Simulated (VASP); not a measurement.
# GaN (Imm2) in VASP: further runs, part 2 of 2

VASP 6.6.1.

### 5 Single point, r2SCAN (atoms displaced along a vibrational mode)

Contents of POSCAR:

```
GaN
1.0
    0.0000000000      2.2489367689      2.2489367689
    2.2489367689      0.0000000000      2.2489367689
    2.2489367689      2.2489367689      0.0000000000
Ga N
1 1
Direct
   -0.0033498325      0.0033498325     -0.0033498325
    0.7666745462      0.7333254538      0.7666745462
```

Contents of INCAR.step1:

```
SYSTEM = GaN
  ALGO = Normal
  EDIFF = 1E-4
  ENCUT = 520
  GGA = PE
  ISMEAR = 0
  LASPH = .TRUE.
  LCHARG = .FALSE.
  LREAL = .FALSE.
  LWAVE = .TRUE.
  NBANDS = 16
  NELM = 60
  PREC = Accurate
  SIGMA = 0.05
```

Contents of INCAR.step2:

```
SYSTEM = GaN
  ALGO = Normal
  EDIFF = 1E-6
  ENCUT = 520
  ISIF = 2
  ISMEAR = 0
  ISTART = 1
  LASPH = .TRUE.
  LCHARG = .FALSE.
  LMIXTAU = .TRUE.
  LREAL = .FALSE.
  LWAVE = .FALSE.
  METAGGA = R2SCAN
  NBANDS = 16
  NELM = 60
  PREC = Accurate
  SIGMA = 0.05
```

Contents of KPOINTS:

```
k-points
0
G
  10 10 10
  0 0 0
```

Launch:

```sh
cat potpaw_PBE.64/Ga_d/POTCAR potpaw_PBE.64/N/POTCAR > POTCAR
cp INCAR.step1 INCAR
mpirun -np 1 vasp_std > vasp.out
cp INCAR.step2 INCAR
mpirun -np 1 vasp_std > vasp.out
```

Wall time 2 min (1 thread of Intel Xeon Platinum 8259CL at 2.50GHz (Skylake/Cascade Lake), shared host); peak memory 0.19 GiB.

The run converged. Its results:

* Free energy: -21.8438 eV
* Pressure: 1.9 GPa
* Largest force: 1.164 eV/Å
* Band gap on the k mesh: 2.01 eV

Forces on the atoms (eV/Å):
```
Ga   0.000  1.164  0.000
N    0.000 -1.164  0.000
```

Stress tensor (GPa, compression positive):
```
2.26 0.00 5.68
0.00 1.14 0.00
5.68 0.00 2.26
```

Levels at points of the mesh, in eV from the valence-band top:
| k point | band 6 | band 7 | band 8 | band 9 | band 10 | band 11 | band 12 | band 13 |
| --- | --- | --- | --- | --- | --- | --- | --- | --- |
| (0.00, 0.00, 0.00) | -13.64 | -0.35 | -0.12 | 0.00 | 2.01 | 10.80 | 10.89 | 11.08 |
| (0.50, 0.00, 0.00) | -12.50 | -7.17 | -1.37 | -0.93 | 4.97 | 9.29 | 10.44 | 11.20 |
| (0.00, 0.50, 0.00) | -12.49 | -7.51 | -1.35 | -0.96 | 5.13 | 9.33 | 10.58 | 11.39 |
| (0.50, 0.50, 0.00) | -12.13 | -6.41 | -2.94 | -2.92 | 3.60 | 7.08 | 12.45 | 14.88 |
| (0.50, 0.00, 0.50) | -12.10 | -6.37 | -3.08 | -2.84 | 3.61 | 7.15 | 12.46 | 14.65 |

Caveat: the cell differs from its parent crystal (atoms displaced along a vibrational mode); the PAW data sets were made with another functional, which shifts forces and pressure a little.

### 6 Single point, r2SCAN (atoms displaced along a vibrational mode)

Contents of POSCAR:

```
GaN
1.0
    0.0000000000      2.2489367689      2.2489367689
    2.2489367689      0.0000000000      2.2489367689
    2.2489367689      2.2489367689      0.0000000000
Ga N
1 1
Direct
   -0.0020098995      0.0020098995     -0.0020098995
    0.7600047277      0.7399952723      0.7600047277
```

Contents of INCAR.step1:

```
SYSTEM = GaN
ALGO = Normal ; EDIFF = 1E-4
ENCUT = 520 ; GGA = PE
ISMEAR = 0 ; LASPH = .TRUE.
LCHARG = .FALSE. ; LREAL = .FALSE.
LWAVE = .TRUE. ; NBANDS = 16
NELM = 80 ; PREC = Accurate
SIGMA = 0.05
```

Contents of INCAR.step2:

```
SYSTEM = GaN
ALGO = Normal ; EDIFF = 1E-6
ENCUT = 520 ; ISIF = 2
ISMEAR = 0 ; ISTART = 1
LASPH = .TRUE. ; LCHARG = .FALSE.
LMIXTAU = .TRUE. ; LREAL = .FALSE.
LWAVE = .FALSE. ; METAGGA = R2SCAN
NBANDS = 16 ; NELM = 80
PREC = Accurate ; SIGMA = 0.05
```

KPOINTS is that of step 5.

Potentials or basis: VASP PAW PBE potentials, release 64 (Ga_d, N).

Launch:

```sh
cat potpaw_PBE.64/Ga_d/POTCAR potpaw_PBE.64/N/POTCAR > POTCAR
cp INCAR.step1 INCAR
mpirun -np 1 vasp_std > vasp.out
cp INCAR.step2 INCAR
mpirun -np 1 vasp_std > vasp.out
```

It took 2 min on 1 thread of Intel Xeon Platinum 8259CL at 2.50GHz (Skylake/Cascade Lake), shared host; peak memory 0.19 GiB.

It converged, with:

- Free energy: -21.8774 eV
- Pressure: 1.4 GPa
- Largest force: 0.703 eV/Å
- Band gap on the k mesh: 2.07 eV

Forces in eV/Å, atoms in the order of the input:
```
Ga   0.000  0.703  0.000
N    0.000 -0.703  0.000
```

Stress tensor (GPa, compression positive):
```
1.50 0.00 3.40
0.00 1.09 0.00
3.40 0.00 1.50
```

Levels at points of the mesh, in eV from the valence-band top:
```
           k point  band 7  band 8  band 9  band 10  band 11  band 12
(0.00, 0.00, 0.00)   -0.21   -0.09    0.00     2.07    10.88    10.95
(0.50, 0.00, 0.00)   -7.19   -1.23   -0.97     5.06     9.36    10.66
(0.00, 0.50, 0.00)   -7.39   -1.22   -0.98     5.16     9.39    10.75
(0.50, 0.50, 0.00)   -6.35   -2.89   -2.89     3.66     7.17    12.52
(0.50, 0.00, 0.50)   -6.33   -2.98   -2.83     3.67     7.19    12.52
```

Caveat: the cell differs from its parent crystal (atoms displaced along a vibrational mode); the PAW data sets were made with another functional, which shifts forces and pressure a little.

### 7 Single point, r2SCAN (atoms displaced along a vibrational mode)

Contents of POSCAR:

```
GaN
1.0
    0.0000000000      2.2489367689      2.2489367689
    2.2489367689      0.0000000000      2.2489367689
    2.2489367689      2.2489367689      0.0000000000
Ga N
1 1
Direct
   -0.0006699665      0.0006699665     -0.0006699665
    0.7533349092      0.7466650908      0.7533349092
```

Contents of INCAR.step1:

```
SYSTEM = GaN
  PREC = Accurate
  ENCUT = 520
  ISMEAR = 0
  SIGMA = 0.05
  LREAL = .False.
  LASPH = .True.
  NELM = 60
  NBANDS = 16
  GGA = PE
  ALGO = Normal
  EDIFF = 1E-4
  LWAVE = .True.
  LCHARG = .False.
```

Contents of INCAR.step2:

```
SYSTEM = GaN
  PREC = Accurate
  ENCUT = 520
  EDIFF = 1E-7
  ISMEAR = 0
  SIGMA = 0.05
  LREAL = .False.
  LASPH = .True.
  NELM = 60
  ALGO = Normal
  ISIF = 2
  LWAVE = .False.
  LCHARG = .False.
  METAGGA = R2SCAN
  LMIXTAU = .True.
  NBANDS = 16
  ISTART = 1
```

Contents of KPOINTS:

```
Automatic mesh
0
Gamma
  10 10 10
  0 0 0
```

Potentials or basis: VASP PAW PBE potentials, release 64 (Ga_d, N).

Launch:

```sh
cat potpaw_PBE.64/Ga_d/POTCAR potpaw_PBE.64/N/POTCAR > POTCAR
cp INCAR.step1 INCAR
mpirun -np 1 vasp_std > vasp.out
cp INCAR.step2 INCAR
mpirun -np 1 vasp_std > vasp.out
```

OUTCAR:

```text
SYSTEM = GaN
   PREC = Accurate
   ENCUT = 520
   EDIFF = 1E-7
   ISMEAR = 0
   LREAL = .False.
   LASPH = .True.
   NELM = 60
   ISIF = 2
   METAGGA = R2SCAN
   ISTART = 1

 ion  position               nearest neighbor table
   1  0.999  0.001  0.999-   2 1.94   2 1.94   2 1.96   2 1.96
   2  0.753  0.747  0.753-   1 1.94   1 1.94   1 1.96   1 1.96

  LATTYP: Found a face centered cubic cell.
 ALAT       =     4.4978735378

  Lattice vectors:

 A1 = (   0.0000000000,   2.2489367689,   2.2489367689)
 A2 = (   2.2489367689,   0.0000000000,   2.2489367689)
 A3 = (   2.2489367689,   2.2489367689,   0.0000000000)

Analysis of symmetry for initial positions (statically):
=====================================================================
 Subroutine PRICEL returns:
 Original cell was already a primitive cell.

 Routine SETGRP: Setting up the symmetry group for a
 face centered cubic supercell.

 Subroutine GETGRP returns: Found  4 space group operations
 (whereof  4 operations were pure point group operations)
 out of a pool of 48 trial point group operations.

The static configuration has the point symmetry C_2v.

Analysis of symmetry for dynamics (positions and initial velocities):
=====================================================================
 Subroutine PRICEL returns:
 Original cell was already a primitive cell.

 Routine SETGRP: Setting up the symmetry group for a
 face centered cubic supercell.

 Subroutine GETGRP returns: Found  4 space group operations
 (whereof  4 operations were pure point group operations)
 out of a pool of 48 trial point group operations.

The dynamic configuration has the point symmetry C_2v.

 Subroutine INISYM returns: Found  4 space group operations
 (whereof  4 operations are pure point group operations),
 and found     1 'primitive' translations

----------------------------------------------------------------------------------------

[... 111 lines left out ...]
     AMIX     =   0.40;   BMIX     =  1.00
     AMIX_MAG =   1.60;   BMIX_MAG =  1.00
  volume/ion in A,a.u.               =      11.37        76.76
  Fermi-wavevector in a.u.,A,eV,Ry     =   1.514183  2.861391 31.194768  2.292751
  Thomas-Fermi vector in A             =   2.623875
   LORBIT       =      0    0 simple, 1 ext, 2 COOP (PROOUT), +10 PAW based schemes
   METAGGA = R2SCAN    functional components
   LHFCALC =     F    Hartree Fock is set to
   AEXX    =    0.0000 exact exchange contribution
   IVDW    =     0    specifies the selected vdW correction
   LEPSILON=     F    determine dielectric tensor
   LRPA    =     F    only Hartree local field effects (RPA)
 non-spin polarized calculation
 Gauss-broadening in eV      SIGMA  =   0.05
  energy-cutoff  :      520.00
  volume of cell :       22.75
 maximum number of plane-waves:       622
   NGX = 11   NGY = 11   NGZ = 11

 number of electron      18.0000007 magnetization

 Free energy of the ion-electron system (eV)
  ---------------------------------------------------
  ext. energy  EPLUGINS =         0.00000000
  ---------------------------------------------------
  free energy    TOTEN  =       -21.89424264 eV

  energy without entropy =      -21.89424264  energy(sigma->0) =      -21.89424264

 E-fermi :   5.3957     XC(G=0): -12.6706

 val. band max:        5.1166261579   @ k =   0.0000   0.0000   0.0000
 cond. band min:       7.2427071884   @ k =   0.0000   0.0000   0.0000
 fundamental gap:      2.1260810305
 Fermi energy:         5.3957360618

 k-point     1 :       0.0000    0.0000    0.0000
  band No.  band energies     occupation
      1     -11.7015      2.00000
      2      -8.7593      2.00000
      3      -8.7523      2.00000
      4      -8.7470      2.00000
      5      -8.3960      2.00000
      6      -8.3958      2.00000
[... 433 lines left out ...]
      3      -8.6409      2.00000
      4      -8.4096      2.00000
      5      -8.3526      2.00000
      6      -7.7195      2.00000
[... 8 lines left out ...]
     15      23.8473      0.00000
     16      25.6680      0.00000

 [... further k-points ...]

------------------------ aborting loop because EDIFF is reached ----------------------------------------

  FORCE on cell =-STRESS in cart. coord.  units (eV):
  Direction    XX          YY          ZZ          XY          YZ          ZX
  --------------------------------------------------------------------------------------
  -------------------------------------------------------------------------------------
  Total        0.1634765      0.1570645      0.1634765      0.0000000      0.0000000      0.1603467
  in kB       11.5134182     11.0618308     11.5134182      0.0000000      0.0000000     11.2929895
  external PRESSURE =      11.3628891 kB  Pullay stress =       0.0000000 kB

 VOLUME and BASIS-vectors are now :
 -----------------------------------------------------------------------------
  energy-cutoff  :      520.00
  volume of cell :       22.75
      direct lattice vectors                 reciprocal lattice vectors
     0.000000000  2.248936769  2.248936769    -0.222327282  0.222327282  0.222327282
     2.248936769  0.000000000  2.248936769     0.222327282 -0.222327282  0.222327282
     2.248936769  2.248936769  0.000000000     0.222327282  0.222327282 -0.222327282

 POSITION                                       TOTAL-FORCE (eV/Angst)
 -----------------------------------------------------------------------------------
      2.24894      4.49486      2.24894         0.000000      0.235522      0.000000
      3.37341      3.38841      3.37341        -0.000000     -0.235522     -0.000000
 -----------------------------------------------------------------------------------
    total drift:                               -0.000006      0.002923     -0.000006

  FREE ENERGIE OF THE ION-ELECTRON SYSTEM (eV)
  ---------------------------------------------------
  free  energy   TOTEN  =       -21.8942426372 eV

  energy  without entropy=      -21.8942426372  energy(sigma->0) =      -21.89424264
```

It took 2.5 min on 1 thread of Intel Xeon Platinum 8259CL at 2.50GHz (Skylake/Cascade Lake), shared host; peak memory 0.19 GiB.

Results:

- Free energy: -21.8942 eV
- Pressure: 1.1 GPa
- Largest force: 0.236 eV/Å
- Band gap on the k mesh: 2.13 eV

Forces on the atoms (eV/Å):
```
Ga   0.000  0.236  0.000
N    0.000 -0.236  0.000
```

Caveat: the cell differs from its parent crystal (atoms displaced along a vibrational mode); the PAW data sets were made with another functional, which shifts forces and pressure a little.

### 8 Overview

```csv
cell,gap on the mesh (eV),pressure (GPa),largest force (eV/Å)
"as given, atomic positions A",1.99,2.3,1.39
"as given, atomic positions B",2.04,1.6,0.94
"as given, atomic positions C",2.09,1.2,0.47
"as given, atomic positions D",2.01,1.9,1.16
"as given, atomic positions E",2.07,1.4,0.70
"as given, atomic positions F",2.13,1.1,0.24
```

Alike in all rows: task single point; level r2SCAN; potentials or basis VASP PAW PBE potentials, release 64 (Ga_d, N); no spin polarisation; k mesh 10 × 10 × 10; cutoff (eV) 520; smearing gaussian 0.05 eV.

Caveats: the PAW data sets were made with another functional, which shifts forces and pressure a little.

Absolute energies hang on the potentials; compare differences alone.
